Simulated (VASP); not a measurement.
# ZnS in VASP: notebook

ZnS is run at these levels: PBE+D3(BJ); tasks: single point.

All numbers are computed with VASP 6.6.1; they aren't measurements. Logs are shortened: lines on timing, memory, paths and dates and some standing lists are left out, and cuts for length are marked.

## Step 1: The cell of the first run

The cell holds a slab with vacuum, 24 atoms: a = 7.602 Å, b = 7.602 Å, c = 25.959 Å, α = 90.00°, β = 90.00°, γ = 120.00°.

## Step 2: Single point, PBE+D3(BJ)

The input, INCAR:

```
PREC = Accurate ; ENCUT = 400
EDIFF = 1E-6 ; ISMEAR = 0
SIGMA = 0.05 ; LREAL = F
LASPH = T ; NELM = 120
ALGO = Normal ; ISIF = 2
LWAVE = F ; LCHARG = F
LDIPOL = T ; IDIPOL = 3
DIPOL = 0.5 0.5 0.441 ; GGA = PE
IVDW = 12 ; NBANDS = 126
GGA_COMPAT = F ; NELMDL = -8
```

The input, KPOINTS:

```
Automatic mesh
0
Gamma
  3 3 1
```

The input, POSCAR:

```
ZnS
1.0
    7.6016913818      0.0000000000      0.0000000000
   -3.8008456909      6.5832578483      0.0000000000
    0.0000000000      0.0000000000     25.9592994003
S Zn
12 12
Direct
    0.5000000000      0.0000000000      0.3081747268
    0.5000000000      0.5000000000      0.3081747268
    0.0000000000      0.0000000000      0.3081747268
    0.0000000000      0.5000000000      0.3081747268
    0.6666666667      0.8333333333      0.4277225413
    0.6666666667      0.3333333333      0.4277225413
    0.1666666667      0.8333333333      0.4277225413
    0.1666666667      0.3333333333      0.4277225413
    0.8614813944      0.6424906322      0.5453958673
    0.8475230655      0.1537348221      0.5508682740
    0.3659707875      0.6360260097      0.6041888032
    0.3571224362      0.1387451449      0.5454610712
    0.1666666667      0.8333333333      0.3380616804
    0.1666666667      0.3333333333      0.3380616804
    0.6666666667      0.8333333333      0.3380616804
    0.6666666667      0.3333333333      0.3380616804
    0.3325320561      0.6676846669      0.4565397368
    0.3351497613      0.1675634115      0.4534835797
    0.8323371401      0.6647459243      0.4535234213
    0.8327130411      0.1672846304      0.4546851322
    0.5334100500      0.4653696975      0.5791632431
    0.4866316959     -0.0932910213      0.5444201069
    0.0968943675      0.5162276357      0.5436597478
    0.0167547891     -0.0190536647      0.5641905290
```

Potentials or basis: VASP PAW PBE potentials, release 64 (S, Zn).

Command:

```sh
cat potpaw_PBE.64/S/POTCAR potpaw_PBE.64/Zn/POTCAR > POTCAR
mpirun -np 1 vasp_std > vasp.out
```

OUTCAR:

```text
PREC = Accurate
   ENCUT = 400
   EDIFF = 1E-6
   ISMEAR = 0
   LREAL = F
   LASPH = T
   NELM = 120
   ISIF = 2
   GGA = PE
   IVDW = 12
   NELMDL = -8
 IVDW          = 12

 ion  position               nearest neighbor table
   1  0.500  0.000  0.308-  16 2.33  13 2.33  15 2.33
   2  0.500  0.500  0.308-  15 2.33  14 2.33  16 2.33
   3  0.000  0.000  0.308-  14 2.33  15 2.33  13 2.33
   4  0.000  0.500  0.308-  13 2.33  16 2.33  14 2.33
   5  0.667  0.833  0.428-  19 2.30  20 2.31  17 2.32  15 2.33
   6  0.667  0.333  0.428-  19 2.28  18 2.28  20 2.30  16 2.33
   7  0.167  0.833  0.428-  18 2.30  19 2.30  17 2.31  13 2.33
   8  0.167  0.333  0.428-  18 2.30  20 2.31  17 2.32  14 2.33
   9  0.861  0.642  0.545-  24 2.28  21 2.33  19 2.41  23 2.42
  10  0.848  0.154  0.551-  24 2.28  22 2.43  23 2.45  20 2.50
  11  0.366  0.636  0.604-  21 2.32  22 2.37  23 2.37
  12  0.357  0.139  0.545-  24 2.29  21 2.32  18 2.41  22 2.41
  13  0.167  0.833  0.338-   7 2.33   4 2.33   1 2.33   3 2.33
  14  0.167  0.333  0.338-   8 2.33   3 2.33   2 2.33   4 2.33
  15  0.667  0.833  0.338-   5 2.33   2 2.33   3 2.33   1 2.33
  16  0.667  0.333  0.338-   6 2.33   1 2.33   4 2.33   2 2.33
  17  0.333  0.668  0.457-   7 2.31   5 2.32   8 2.32  23 2.75  22 2.78
  18  0.335  0.168  0.453-   6 2.28   7 2.30   8 2.30  12 2.41
  19  0.832  0.665  0.454-   6 2.28   5 2.30   7 2.30   9 2.41
  20  0.833  0.167  0.455-   6 2.30   5 2.31   8 2.31  10 2.50
  21  0.533  0.465  0.579-  11 2.32  12 2.32   9 2.33
  22  0.487  0.907  0.544-  11 2.37  12 2.41  10 2.43  17 2.78  23 2.97
  23  0.097  0.516  0.544-  11 2.37   9 2.42  10 2.45  17 2.75  22 2.97
  24  0.017  0.981  0.564-  10 2.28   9 2.28  12 2.29

  LATTYP: Found a hexagonal cell.
 ALAT       =     7.6016913818
 C/A-ratio  =     3.4149372944

  Lattice vectors:

 A1 = (   7.6016913818,   0.0000000000,   0.0000000000)
 A2 = (  -3.8008456909,   6.5832578483,   0.0000000000)
 A3 = (   0.0000000000,   0.0000000000,  25.9592994003)

Analysis of symmetry for initial positions (statically):
=====================================================================
 Subroutine PRICEL returns:
 Original cell was already a primitive cell.

 Routine SETGRP: Setting up the symmetry group for a
 hexagonal supercell.

 Subroutine GETGRP returns: Found  1 space group operations
 (whereof  1 operations were pure point group operations)
 out of a pool of 24 trial point group operations.

The static configuration has the point symmetry C_1 .

Analysis of symmetry for dynamics (positions and initial velocities):
=====================================================================
 Subroutine PRICEL returns:
 Original cell was already a primitive cell.

 Routine SETGRP: Setting up the symmetry group for a
 hexagonal supercell.

 Subroutine GETGRP returns: Found  1 space group operations
 (whereof  1 operations were pure point group operations)
 out of a pool of 24 trial point group operations.

The dynamic configuration has the point symmetry C_1 .

 Subroutine INISYM returns: Found  1 space group operations
 (whereof  1 operations are pure point group operations),
 and found     1 'primitive' translations

----------------------------------------------------------------------------------------

                                     Primitive cell

  volume of cell :    1299.1044

  direct lattice vectors                    reciprocal lattice vectors
     7.601691382  0.000000000  0.000000000     0.131549671  0.075950238  0.000000000
    -3.800845691  6.583257848  0.000000000     0.000000000  0.151900476  0.000000000
     0.000000000  0.000000000 25.959299400     0.000000000  0.000000000  0.038521841

  length of vectors
     7.601691382  7.601691382 25.959299400     0.151900476  0.151900476  0.038521841

  position of ions in fractional coordinates (direct lattice)
     0.500000000  0.000000000  0.308174727
     0.500000000  0.500000000  0.308174727
     0.000000000  0.000000000  0.308174727
     0.000000000  0.500000000  0.308174727
     0.666666667  0.833333333  0.427722541
     0.666666667  0.333333333  0.427722541
[... 16 lines left out ...]
     0.096894367  0.516227636  0.543659748
     0.016754789  0.980946335  0.564190529

  ion indices of the primitive-cell ions
   primitive index   ion index
                 1           1
                 2           2
                 3           3
                 4           4
                 5           5
                 6           6
[... 16 lines left out ...]
                23          23
                24          24

----------------------------------------------------------------------------------------

 KPOINTS: Automatic mesh

Automatic generation of k-mesh.
 Grid dimensions read from file:
 generate k-points for:    3    3    1

 Generating k-lattice:

  Cartesian coordinates                     Fractional coordinates (reciprocal lattice)
     0.043849890  0.025316746  0.000000000     0.333333333 -0.000000000  0.000000000
     0.000000000  0.050633492  0.000000000     0.000000000  0.333333333  0.000000000
     0.000000000  0.000000000  0.038521841     0.000000000  0.000000000  1.000000000

  Length of vectors
     0.050633492  0.050633492  0.038521841

  Shift w.r.t. Gamma in fractional coordinates (k-lattice)
     0.000000000  0.000000000  0.000000000

 Subroutine IBZKPT returns following result:
 ===========================================

 Found      5 irreducible k-points:

 Following reciprocal coordinates:
            Coordinates               Weight
  0.000000  0.000000  0.000000      1.000000
  0.333333  0.000000  0.000000      2.000000
  0.000000  0.333333  0.000000      2.000000
 -0.333333  0.333333  0.000000      2.000000
  0.333333  0.333333  0.000000      2.000000
   k-points           NKPTS =      5   k-points in BZ     NKDIM =      5   number of bands    NBANDS=    126
   number of dos      NEDOS =    301   number of ions     NIONS =     24
   total plane-waves  NPLWV = 450000
   dimension x,y,z NGX =    50 NGY =   50 NGZ =  180
   dimension x,y,z NGXF=   100 NGYF=  100 NGZF=  360
   ions per type =              12  12
   NGX,Y,Z   is equivalent  to a cutoff of  10.93, 10.93, 11.53 a.u.
   NGXF,Y,Z  is equivalent  to a cutoff of  21.87, 21.87, 23.05 a.u.
 SYSTEM =  unknown system
   PREC   = accura    normal or accurate (medium, high low for compatibility)
   ISTART =      0    job   : 0-new  1-cont  2-samecut
   ICHARG =      2    charge: 1-file 2-atom 10-const
   ISPIN  =      1    spin polarized calculation?
   LNONCOLLINEAR =      F non collinear calculations
   LSORBIT =      F    spin-orbit coupling
   LASPH  =      T    aspherical Exc in radial PAW
   ENCUT  =  400.0 eV  29.40 Ry    5.42 a.u.  12.40 12.40 42.33*2*pi/ulx,y,z
   NELM   =    120;   NELMIN=  2; NELMDL= -8     # of ELM steps
   EDIFF  = 0.1E-05   stopping-criterion for ELM
   LREAL  =      F    real-space projection
   EDIFFG = 0.1E-04   stopping-criterion for IOM
   NSW    =      0    number of steps for IOM
   IBRION =     -1    ionic relax: 0-MD 1-quasi-New 2-CG
   NFREE  =      0    steps in history (QN), initial steepest desc. (CG)
   ISIF   =      2    stress and relaxation
   ISYM   =      2    0-nonsym 1-usesym 2-fastsym
   POTIM  = 0.5000    time-step for ionic-motion
   TEBEG  =    0.0;   TEEND  =   0.0 temperature during run
   PSTRESS=    0.0 pullay stress
   NELECT =     216.0000    total number of electrons
   NUPDOWN=      -1.0000    fix difference up-down
   EMIN   =  10.00;   EMAX   =-10.00  energy-range for DOS
   EFERMI =   0.00;   METHOD = LEGACY
   ISMEAR =     0;   SIGMA  =   0.05  broadening in eV -4-tet -1-fermi 0-gaus
   EFERMI_NEDOS =   21; number of points for ismear=-14 and -15
   IALGO  =     38    algorithm
   IMIX   =      4    mixing-type and parameters
     AMIX     =   0.40;   BMIX     =  1.00
     AMIX_MAG =   1.60;   BMIX_MAG =  1.00
  volume/ion in A,a.u.               =      54.13       365.28
  Fermi-wavevector in a.u.,A,eV,Ry     =   0.900212  1.701154 11.025908  0.810381
  Thomas-Fermi vector in A             =   2.023141
   LORBIT       =      0    0 simple, 1 ext, 2 COOP (PROOUT), +10 PAW based schemes
   GGA     = PE    functional components
   LHFCALC =     F    Hartree Fock is set to
   AEXX    =    0.0000 exact exchange contribution
   IVDW    =    12    specifies the selected vdW correction
   LEPSILON=     F    determine dielectric tensor
   LRPA    =     F    only Hartree local field effects (RPA)
 non-spin polarized calculation
 Gauss-broadening in eV      SIGMA  =   0.05
  energy-cutoff  :      400.00
  volume of cell :     1299.10
 maximum number of plane-waves:     23725
 NGX is ok and might be reduce to    50
   NGX = 25   NGY = 25   NGZ = 85

 dipolmoment           0.000000      0.000000      0.000036 electrons x Angstroem

 number of electron     215.9999944 magnetization

 dipolmoment           0.000000      0.000000     -0.851029 electrons x Angstroem

 Free energy of the ion-electron system (eV)
  ---------------------------------------------------
  ext. energy  EPLUGINS =         0.00000000
  ---------------------------------------------------
  free energy    TOTEN  =       -75.46227749 eV

  energy without entropy =      -75.43532387  energy(sigma->0) =      -75.44880068

 E-fermi :  -2.3994     XC(G=0):  -4.0218

 val. band max:       -2.4241302762   @ k =   0.0000   0.0000   0.0000
 cond. band min:      -2.3615603415   @ k =   0.3333   0.0000   0.0000
 fundamental gap:      0.0625699347
 Fermi energy:        -2.3993645710

 k-point     1 :       0.0000    0.0000    0.0000
  band No.  band energies     occupation
      1     -16.7618      2.00000
      2     -16.1969      2.00000
      3     -16.1717      2.00000
      4     -15.8750      2.00000
      5     -15.6349      2.00000
      6     -15.6201      2.00000
[... 112 lines left out ...]
    119       0.9163      0.00000
[... 491 lines left out ...]
    119       1.6620      0.00000
    120       1.7423      0.00000
 [bands above 120 left out]

------------------------ aborting loop because EDIFF is reached ----------------------------------------

 vacuum level on the upper side and lower side of the slab       (xc-potential included)        -1.654         1.351

 Edisp (eV)   -5.88770

 E8    (eV) :    -2.4019

  FORCE on cell =-STRESS in cart. coord.  units (eV):
  Direction    XX          YY          ZZ          XY          YZ          ZX
  --------------------------------------------------------------------------------------
  -------------------------------------------------------------------------------------
  Total      -8.44442    -8.20028     3.19812     0.09132    -0.02378     0.10110
  in kB     -10.41445   -10.11336     3.94422     0.11263    -0.02933     0.12468
  external pressure =       -5.53 kB  Pullay stress =        0.00 kB

 VOLUME and BASIS-vectors are now :
 -----------------------------------------------------------------------------
  energy-cutoff  :      400.00
  volume of cell :     1299.10
      direct lattice vectors                 reciprocal lattice vectors
     7.601691382  0.000000000  0.000000000     0.131549671  0.075950238  0.000000000
    -3.800845691  6.583257848  0.000000000     0.000000000  0.151900476  0.000000000
     0.000000000  0.000000000 25.959299400     0.000000000  0.000000000  0.038521841

 POSITION                                       TOTAL-FORCE (eV/Angst)
 -----------------------------------------------------------------------------------
      3.80085      0.00000      8.00000         0.009256     -0.023280      0.303952
      1.90042      3.29163      8.00000         0.004153     -0.002851      0.352337
      0.00000      0.00000      8.00000        -0.011078      0.006676      0.455860
     -1.90042      3.29163      8.00000         0.025453      0.003395      0.304868
      1.90042      5.48605     11.10338        -0.208126     -0.158952      0.786736
      3.80085      2.19442     11.10338         0.126573     -0.075862      0.550838
[... 16 lines left out ...]
     -1.22554      3.39846     14.11303         0.052072     -0.124522      0.161807
     -3.60106      6.45782     14.64599        -0.126763      0.124568     -0.607791
 -----------------------------------------------------------------------------------
    total drift:                                0.001071      0.001634      0.007740

  FREE ENERGIE OF THE ION-ELECTRON SYSTEM (eV)
  ---------------------------------------------------
  free  energy   TOTEN  =       -81.3499757731 eV

  energy  without entropy=      -81.3230221552  energy(sigma->0) =      -81.33649896

 vacuum level on the upper side and lower side of the slab         1.328         4.404
```

Run time: 51 min. Hardware: 1 thread of Intel Xeon Platinum 8259CL at 2.50GHz (Skylake/Cascade Lake), shared host; peak memory 1.1 GiB.

Results:

```
Free energy                : -81.3500 eV
Largest force              : 1.017 eV/Å
Band gap on the k mesh     : zero (bands 108 and 109 overlap by 0.32 eV)
Dispersion energy per atom : -0.245 eV
```

Forces on the atoms (eV/Å):
```
S    0.009 -0.023  0.304
S    0.004 -0.003  0.352
S   -0.011  0.007  0.456
S    0.025  0.003  0.305
S   -0.208 -0.159  0.787
S    0.127 -0.076  0.551
S   -0.018  0.009  0.337
S    0.035  0.257  0.777
S   -0.012 -0.065  0.596
S    0.104 -0.050 -0.045
S    0.263 -0.166 -0.135
S    0.006 -0.014  0.586
Zn   0.104 -0.059 -0.931
Zn  -0.015  0.112 -1.010
Zn  -0.104 -0.042 -1.010
Zn   0.011 -0.007 -0.920
Zn   0.027 -0.013 -0.024
Zn  -0.042  0.041 -0.109
Zn  -0.057  0.021 -0.112
Zn   0.062 -0.036  0.111
Zn  -0.368  0.256 -0.569
Zn   0.133  0.007  0.149
Zn   0.052 -0.125  0.162
Zn  -0.127  0.125 -0.608
```

(Continued in part 2 of 2.)
